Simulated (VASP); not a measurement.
# TePb (Fm-3m) in VASP: a series of runs

TePb is run at these levels: PBE; tasks: single point.

All numbers are computed with VASP 6.6.1; they aren't measurements. Logs are shortened: lines on timing, memory, paths and dates and some standing lists are left out, and cuts for length are marked.

### 1 The cell of the first run

Symmetry: Fm-3m, No. 225, cubic system. The conventional cell has a = 6.389 Å, b = 6.389 Å, c = 6.389 Å, α = 90.00°, β = 90.00°, γ = 90.00°. Te (site symmetry m-3m) has 6 Pb at 3.19 Å within 4.2 Å. Pb (site symmetry m-3m) has 6 Te at 3.19 Å within 4.2 Å.

### 2 Single point, PBE (32.61 Å³/atom)

INCAR

```
PREC = Accurate
ENCUT = 500
EDIFF = 1E-6
ISMEAR = 0
SIGMA = 0.05
LREAL = False
LASPH = True
NELM = 120
ALGO = Normal
ISIF = 2
LWAVE = False
LCHARG = False
GGA = PE
NBANDS = 17
GGA_COMPAT = False
```

KPOINTS

```
regular mesh
0
Gamma
  10 10 10
```

POSCAR

```
TePb
1.0
    0.0000000000      3.1947349893      3.1947349893
    3.1947349893      0.0000000000      3.1947349893
    3.1947349893      3.1947349893      0.0000000000
Te Pb
1 1
Direct
    0.5000000000      0.5000000000      0.5000000000
    0.0000000000      0.0000000000      0.0000000000
```

Potentials or basis: VASP PAW PBE potentials, release 64 (Te, Pb_d).

The run is started by

```console
cat potpaw_PBE.64/Te/POTCAR potpaw_PBE.64/Pb_d/POTCAR > POTCAR
mpirun -np 1 vasp_std > vasp.out
```

OUTCAR:

```text
PREC = Accurate
   ENCUT = 500
   EDIFF = 1E-6
   ISMEAR = 0
   LREAL = False
   LASPH = True
   NELM = 120
   ISIF = 2
   GGA = PE

 ion  position               nearest neighbor table
   1  0.500  0.500  0.500-   2 3.19   2 3.19   2 3.19   2 3.19   2 3.19   2 3.19
   2  0.000  0.000  0.000-   1 3.19   1 3.19   1 3.19   1 3.19   1 3.19   1 3.19

  LATTYP: Found a face centered cubic cell.
 ALAT       =     6.3894699786

  Lattice vectors:

 A1 = (   0.0000000000,   3.1947349893,   3.1947349893)
 A2 = (   3.1947349893,   0.0000000000,   3.1947349893)
 A3 = (   3.1947349893,   3.1947349893,   0.0000000000)

Analysis of symmetry for initial positions (statically):
=====================================================================
 Subroutine PRICEL returns:
 Original cell was already a primitive cell.

 Routine SETGRP: Setting up the symmetry group for a
 face centered cubic supercell.

 Subroutine GETGRP returns: Found 48 space group operations
 (whereof 48 operations were pure point group operations)
 out of a pool of 48 trial point group operations.

The static configuration has the point symmetry O_h .

Analysis of symmetry for dynamics (positions and initial velocities):
=====================================================================
 Subroutine PRICEL returns:
 Original cell was already a primitive cell.

 Routine SETGRP: Setting up the symmetry group for a
 face centered cubic supercell.

 Subroutine GETGRP returns: Found 48 space group operations
 (whereof 48 operations were pure point group operations)
 out of a pool of 48 trial point group operations.

The dynamic configuration has the point symmetry O_h .

 Subroutine INISYM returns: Found 48 space group operations
 (whereof 48 operations are pure point group operations),
 and found     1 'primitive' translations

----------------------------------------------------------------------------------------

                                     Primitive cell

  volume of cell :      65.2130

  direct lattice vectors                    reciprocal lattice vectors
     0.000000000  3.194734989  3.194734989    -0.156507504  0.156507504  0.156507504
     3.194734989  0.000000000  3.194734989     0.156507504 -0.156507504  0.156507504
     3.194734989  3.194734989  0.000000000     0.156507504  0.156507504 -0.156507504

  length of vectors
     4.518037550  4.518037550  4.518037550     0.271078949  0.271078949  0.271078949

  position of ions in fractional coordinates (direct lattice)
     0.500000000  0.500000000  0.500000000
     0.000000000  0.000000000  0.000000000

  ion indices of the primitive-cell ions
   primitive index   ion index
                 1           1
                 2           2

----------------------------------------------------------------------------------------

 KPOINTS: regular mesh

Automatic generation of k-mesh.
 Grid dimensions read from file:
 generate k-points for:   10   10   10

 Generating k-lattice:

  Cartesian coordinates                     Fractional coordinates (reciprocal lattice)
    -0.015650750  0.015650750  0.015650750     0.100000000  0.000000000  0.000000000
     0.015650750 -0.015650750  0.015650750     0.000000000  0.100000000  0.000000000
     0.015650750  0.015650750 -0.015650750     0.000000000  0.000000000  0.100000000

  Length of vectors
     0.027107895  0.027107895  0.027107895

  Shift w.r.t. Gamma in fractional coordinates (k-lattice)
     0.000000000  0.000000000  0.000000000

 Subroutine IBZKPT returns following result:
 ===========================================

 Found     47 irreducible k-points:

 Following reciprocal coordinates:
            Coordinates               Weight
  0.000000  0.000000  0.000000      1.000000
  0.100000  0.000000  0.000000      8.000000
  0.200000  0.000000  0.000000      8.000000
  0.300000  0.000000  0.000000      8.000000
  0.400000  0.000000  0.000000      8.000000
  0.500000  0.000000  0.000000      4.000000
[... 16 lines left out ...]
  0.300000  0.300000  0.000000      6.000000
  0.400000  0.300000  0.000000     24.000000
 [... further k-points ...]
   k-points           NKPTS =     47   k-points in BZ     NKDIM =     47   number of bands    NBANDS=     17
   number of dos      NEDOS =    301   number of ions     NIONS =      2
   total plane-waves  NPLWV =  46656
   dimension x,y,z NGX =    36 NGY =   36 NGZ =   36
   dimension x,y,z NGXF=    72 NGYF=   72 NGZF=   72
   ions per type =               1   1
   NGX,Y,Z   is equivalent  to a cutoff of  13.25, 13.25, 13.25 a.u.
   NGXF,Y,Z  is equivalent  to a cutoff of  26.49, 26.49, 26.49 a.u.
 SYSTEM =  unknown system
   PREC   = accura    normal or accurate (medium, high low for compatibility)
   ISTART =      0    job   : 0-new  1-cont  2-samecut
   ICHARG =      2    charge: 1-file 2-atom 10-const
   ISPIN  =      1    spin polarized calculation?
   LNONCOLLINEAR =      F non collinear calculations
   LSORBIT =      F    spin-orbit coupling
   LASPH  =      T    aspherical Exc in radial PAW
   ENCUT  =  500.0 eV  36.75 Ry    6.06 a.u.   8.24  8.24  8.24*2*pi/ulx,y,z
   NELM   =    120;   NELMIN=  2; NELMDL= -5     # of ELM steps
   EDIFF  = 0.1E-05   stopping-criterion for ELM
   LREAL  =      F    real-space projection
   EDIFFG = 0.1E-04   stopping-criterion for IOM
   NSW    =      0    number of steps for IOM
   IBRION =     -1    ionic relax: 0-MD 1-quasi-New 2-CG
   NFREE  =      0    steps in history (QN), initial steepest desc. (CG)
   ISIF   =      2    stress and relaxation
   ISYM   =      2    0-nonsym 1-usesym 2-fastsym
   POTIM  = 0.5000    time-step for ionic-motion
   TEBEG  =    0.0;   TEEND  =   0.0 temperature during run
   PSTRESS=    0.0 pullay stress
   NELECT =      20.0000    total number of electrons
   NUPDOWN=      -1.0000    fix difference up-down
   EMIN   =  10.00;   EMAX   =-10.00  energy-range for DOS
   EFERMI =   0.00;   METHOD = LEGACY
   ISMEAR =     0;   SIGMA  =   0.05  broadening in eV -4-tet -1-fermi 0-gaus
   EFERMI_NEDOS =   21; number of points for ismear=-14 and -15
   IALGO  =     38    algorithm
   IMIX   =      4    mixing-type and parameters
     AMIX     =   0.40;   BMIX     =  1.00
     AMIX_MAG =   1.60;   BMIX_MAG =  1.00
  volume/ion in A,a.u.               =      32.61       220.04
  Fermi-wavevector in a.u.,A,eV,Ry     =   1.104011  2.086278 16.583323  1.218840
  Thomas-Fermi vector in A             =   2.240477
   LORBIT       =      0    0 simple, 1 ext, 2 COOP (PROOUT), +10 PAW based schemes
   GGA     = PE    functional components
   LHFCALC =     F    Hartree Fock is set to
   AEXX    =    0.0000 exact exchange contribution
   IVDW    =     0    specifies the selected vdW correction
   LEPSILON=     F    determine dielectric tensor
   LRPA    =     F    only Hartree local field effects (RPA)
 non-spin polarized calculation
 Gauss-broadening in eV      SIGMA  =   0.05
  energy-cutoff  :      500.00
  volume of cell :       65.21
 maximum number of plane-waves:      1676
 NGX is ok and might be reduce to    36

 number of electron      19.9999999 magnetization

 Free energy of the ion-electron system (eV)
  ---------------------------------------------------
  ext. energy  EPLUGINS =         0.00000000
  ---------------------------------------------------
  free energy    TOTEN  =        -7.45979550 eV

  energy without entropy =       -7.45979550  energy(sigma->0) =       -7.45979550

 E-fermi :   6.2856     XC(G=0):  -9.4537

 val. band max:        6.0826358815   @ k =   0.5000   0.0000   0.0000
 cond. band min:       6.7419449492   @ k =   0.5000   0.0000   0.0000
 fundamental gap:      0.6593090677
 Fermi energy:         6.2856141179

 k-point     1 :       0.0000    0.0000    0.0000
  band No.  band energies     occupation
      1     -10.7089      2.00000
      2     -10.7089      2.00000
      3     -10.6970      2.00000
      4     -10.6970      2.00000
      5     -10.6970      2.00000
      6      -6.2365      2.00000
[... 9 lines left out ...]
     16      11.7864      0.00000
     17      13.3090      0.00000

 k-point     2 :       0.1000    0.0000    0.0000
  band No.  band energies     occupation
      1     -10.7103      2.00000
      2     -10.7103      2.00000
      3     -10.6968      2.00000
      4     -10.6955      2.00000
      5     -10.6955      2.00000
      6      -6.1463      2.00000
[... 9 lines left out ...]
     16      11.9843      0.00000
     17      14.0892      0.00000

 k-point     3 :       0.2000    0.0000    0.0000
  band No.  band energies     occupation
      1     -10.7145      2.00000
      2     -10.7145      2.00000
      3     -10.6961      2.00000
      4     -10.6907      2.00000
      5     -10.6907      2.00000
      6      -5.8817      2.00000
[... 9 lines left out ...]
     16      12.5211      0.00000
     17      15.6232      0.00000

 k-point     4 :       0.3000    0.0000    0.0000
  band No.  band energies     occupation
      1     -10.7201      2.00000
      2     -10.7201      2.00000
      3     -10.6954      2.00000
      4     -10.6844      2.00000
      5     -10.6844      2.00000
      6      -5.4674      2.00000
[... 9 lines left out ...]
     16      13.3569      0.00000
     17      17.1656      0.00000

 k-point     5 :       0.4000    0.0000    0.0000
  band No.  band energies     occupation
      1     -10.7248      2.00000
      2     -10.7248      2.00000
      3     -10.6949      2.00000
      4     -10.6792      2.00000
      5     -10.6792      2.00000
      6      -4.9836      2.00000
[... 9 lines left out ...]
     16      14.4324      0.00000
     17      16.6101      0.00000

 k-point     6 :       0.5000    0.0000    0.0000
  band No.  band energies     occupation
      1     -10.7266      2.00000
      2     -10.7266      2.00000
      3     -10.6948      2.00000
      4     -10.6772      2.00000
      5     -10.6772      2.00000
      6      -4.7106      2.00000
[... 9 lines left out ...]
     16      15.2979      0.00000
     17      15.3977      0.00000

 k-point     7 :       0.1000    0.1000    0.0000
  band No.  band energies     occupation
      1     -10.7137      2.00000
      2     -10.7077      2.00000
      3     -10.6981      2.00000
      4     -10.6944      2.00000
      5     -10.6944      2.00000
      6      -6.1162      2.00000
[... 9 lines left out ...]
     16      12.3456      0.00000
     17      14.0105      0.00000

 k-point     8 :       0.2000    0.1000    0.0000
  band No.  band energies     occupation
      1     -10.7195      2.00000
      2     -10.7087      2.00000
      3     -10.6983      2.00000
      4     -10.6911      2.00000
      5     -10.6900      2.00000
      6      -5.9097      2.00000
[... 9 lines left out ...]
     16      12.9504      0.00000
     17      14.7837      0.00000
[... 203 lines left out ...]
      1     -10.7449      2.00000
      2     -10.7154      2.00000
      3     -10.6945      2.00000
      4     -10.6804      2.00000
      5     -10.6745      2.00000
      6      -4.6399      2.00000
[... 9 lines left out ...]
     16      15.5504      0.00000
     17      16.2452      0.00000

 k-point    20 :      -0.4000    0.2000    0.0000
  band No.  band energies     occupation
      1     -10.7401      2.00000
      2     -10.7200      2.00000
      3     -10.6905      2.00000
      4     -10.6818      2.00000
      5     -10.6764      2.00000
      6      -4.5524      2.00000
[... 9 lines left out ...]
     16      14.3703      0.00000
     17      16.9689      0.00000

 k-point    21 :      -0.3000    0.2000    0.0000
  band No.  band energies     occupation
      1     -10.7315      2.00000
      2     -10.7222      2.00000
      3     -10.6905      2.00000
      4     -10.6824      2.00000
      5     -10.6811      2.00000
      6      -4.8918      2.00000
[... 9 lines left out ...]
     16      14.8023      0.00000
     17      15.9439      0.00000

 k-point    22 :      -0.2000    0.2000    0.0000
  band No.  band energies     occupation
      1     -10.7222      2.00000
      2     -10.7218      2.00000
      3     -10.6935      2.00000
      4     -10.6862      2.00000
      5     -10.6829      2.00000
      6      -5.3314      2.00000
[... 9 lines left out ...]
     16      14.8056      0.00000
     17      15.2585      0.00000

 k-point    23 :       0.3000    0.3000    0.0000
  band No.  band energies     occupation
      1     -10.7520      2.00000
      2     -10.7046      2.00000
      3     -10.7005      2.00000
      4     -10.6780      2.00000
      5     -10.6780      2.00000
      6      -5.2320      2.00000
[... 9 lines left out ...]
     16      15.0047      0.00000
     17      15.3771      0.00000

 k-point    24 :       0.4000    0.3000    0.0000
  band No.  band energies     occupation
      1     -10.7614      2.00000
      2     -10.7045      2.00000
      3     -10.7013      2.00000
      4     -10.6747      2.00000
      5     -10.6735      2.00000
      6      -4.8983      2.00000
[... 9 lines left out ...]
     16      15.7610      0.00000
     17      16.2597      0.00000

 [... further k-points ...]

------------------------ aborting loop because EDIFF is reached ----------------------------------------

  FORCE on cell =-STRESS in cart. coord.  units (eV):
  Direction    XX          YY          ZZ          XY          YZ          ZX
  --------------------------------------------------------------------------------------
  -------------------------------------------------------------------------------------
  Total        1.5529613      1.5529613      1.5529613     -0.0000000      0.0000000     -0.0000000
  in kB       38.1537029     38.1537029     38.1537029     -0.0000000      0.0000000     -0.0000000
  external PRESSURE =      38.1537029 kB  Pullay stress =       0.0000000 kB

 VOLUME and BASIS-vectors are now :
 -----------------------------------------------------------------------------
  energy-cutoff  :      500.00
  volume of cell :       65.21
      direct lattice vectors                 reciprocal lattice vectors
     0.000000000  3.194734989  3.194734989    -0.156507504  0.156507504  0.156507504
     3.194734989  0.000000000  3.194734989     0.156507504 -0.156507504  0.156507504
     3.194734989  3.194734989  0.000000000     0.156507504  0.156507504 -0.156507504

 POSITION                                       TOTAL-FORCE (eV/Angst)
 -----------------------------------------------------------------------------------
      3.19473      3.19473      3.19473         0.000000      0.000000     -0.000000
      0.00000      0.00000      0.00000        -0.000000      0.000000      0.000000
 -----------------------------------------------------------------------------------
    total drift:                               -0.000000      0.000000      0.000000

  FREE ENERGIE OF THE ION-ELECTRON SYSTEM (eV)
  ---------------------------------------------------
  free  energy   TOTEN  =        -7.4597954986 eV

  energy  without entropy=       -7.4597954986  energy(sigma->0) =       -7.45979550
```

It took 35 s on 1 thread of Intel Xeon 8481C, shared host; peak memory 0.23 GiB.

What came out:

* Free energy: -7.4598 eV
* Pressure: 3.8 GPa
* Band gap on the k mesh: 0.66 eV

Levels at points of the mesh, in eV from the valence-band top:
```csv
k point,band 7,band 8,band 9,band 10,band 11,band 12,band 13,band 14
"(0.00, 0.00, 0.00)",-5.52,-1.49,-1.49,-1.49,4.10,4.10,4.10,5.70
"(0.50, 0.00, 0.00)",-8.78,-1.01,-1.01,0.00,0.66,1.17,1.17,8.42
"(0.50, 0.50, 0.00)",-7.36,-4.78,-3.01,-3.01,3.13,5.59,5.59,6.90
```

Caveat: the cell stands under pressure; spin-orbit coupling is left out, which moves the levels of the heavy elements. A k mesh can miss the band edges.

### 3 Single point, PBE (34.02 Å³/atom)

This run uses another cell than the first one, of 34.02 Å³/atom.

INCAR is that of step 2.

KPOINTS

```
Automatic mesh
0
Gamma
  10 10 10
```

POSCAR

```
TePb
1.0
    0.0000000000      3.2403802274      3.2403802274
    3.2403802274      0.0000000000      3.2403802274
    3.2403802274      3.2403802274      0.0000000000
Te Pb
1 1
Direct
    0.5000000000      0.5000000000      0.5000000000
    0.0000000000      0.0000000000      0.0000000000
```

Potentials or basis: VASP PAW PBE potentials, release 64 (Te, Pb_d).

The run is started by

```console
cat potpaw_PBE.64/Te/POTCAR potpaw_PBE.64/Pb_d/POTCAR > POTCAR
mpirun -np 1 vasp_std > vasp.out
```

Wall time 34 s (1 thread of Intel Xeon (Emerald Rapids), shared host); peak memory 0.23 GiB.

The run converged. Its results:

- Free energy: -7.5085 eV
- Pressure: 1.7 GPa
- Band gap on the k mesh: 0.75 eV

Levels at points of the mesh, in eV from the valence-band top:
```
           k point  band 8  band 9  band 10  band 11  band 12  band 13
(0.00, 0.00, 0.00)   -1.31   -1.31    -1.31     4.07     4.07     4.07
(0.50, 0.00, 0.00)   -0.86   -0.86     0.00     0.75     1.30     1.30
(0.50, 0.50, 0.00)   -4.43   -2.75    -2.75     3.33     5.45     5.45
```

Caveat: spin-orbit coupling is left out, which moves the levels of the heavy elements. A k mesh can miss the band edges.

(Continued in part 2 of 2.)
